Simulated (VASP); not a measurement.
A run of VASP 6.6.1:

The input INCAR:

```
SYSTEM = MgO
ALGO = Normal
EDIFF = 1E-6
ENCUT = 520
GGA = PS
ISIF = 2
ISMEAR = 0
LASPH = .TRUE.
LCHARG = .FALSE.
LREAL = .FALSE.
LWAVE = .FALSE.
NBANDS = 36
NELM = 100
PREC = Accurate
SIGMA = 0.05
```

File KPOINTS:

```
k-points
0
G
  9 9 2
  0 0 0
```

File POSCAR:

```
MgO
1.0
    2.1351500000     -2.1351500000      0.0000000000
    2.1351500000      0.0000000000     -2.1351500000
    8.8964583333      8.5406000000      8.1847416667
Mg O
6 6
Direct
    0.6666666667      0.6597222222      0.0416666667
    0.0000000000     -0.1458333333      0.8750000000
    0.3333333333      0.2986111111      0.2083333333
    0.6666666667      0.5763888889      0.5416666667
    0.0000000000     -0.0625000000      0.3750000000
    0.3333333333      0.2152777778      0.7083333333
    0.6666666667      0.6180555556      0.2916666667
    0.0000000000     -0.0208333333      0.1250000000
    0.3333333333      0.2569444444      0.4583333333
    0.6666666667      0.5347222222      0.7916666667
    1.0000000000      0.8958333333      0.6250000000
    0.3333333333      0.1736111111      0.9583333333
```

Potentials or basis: VASP PAW PBE potentials, release 64 (Mg, O).

Launch:

```bash
$ cat potpaw_PBE.64/Mg/POTCAR potpaw_PBE.64/O/POTCAR > POTCAR
$ mpirun -np 1 vasp_std > vasp.out
```

Hardware: 1 thread of AMD EPYC 7R13 Processor (Zen 3), with other jobs on the host.

Q: How long does it take, and how much memory?

A: Run time: 5 min on 1 thread of AMD EPYC 7R13 Processor (Zen 3), on a shared host, peak memory 0.38 GiB. Counts: scf iterations 14, k points 82.
